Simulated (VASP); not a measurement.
**Mn: single point with revPBE**

The system is Mn.

```
CELL_PARAMETERS angstrom
0.00000 1.73668 1.73668
1.73668 0.00000 1.73668
1.73668 1.73668 0.00000
ATOMIC_POSITIONS crystal
Mn 0.00000 0.00000 0.00000
```

This cell differs from its parent crystal: volume scaled by 0.96.

- Program: VASP 6.6.1
- Task: single point
- Functional: revPBE
- Potentials or basis: VASP PAW PBE potentials, release 64 (Mn_pv)
- Cutoff: 520 eV
- k mesh: 17 × 17 × 17
- Occupations: fermi-dirac, width 0.1 eV
- Spin: no spin polarisation

```
Pressure : 12.0 GPa
```

Levels at points of the mesh, in eV from the Fermi level:
```
           k point  band 5  band 6  band 7  band 8  band 9  band 10
(0.00, 0.00, 0.00)   -1.19   -1.19   -1.19    0.57    0.57    21.55
```

Run time: 27 s on 1 thread of Intel(R) Xeon(R) Platinum 8175M CPU @ 2.50GHz (Skylake/Cascade Lake), on a shared host, peak memory 0.13 GiB.

Caveat: the PAW data sets were made with another functional, which shifts forces and pressure a little; the run has no spin polarisation. Spin polarisation is off, so any magnetic state and its effect on volume and gap are missing.
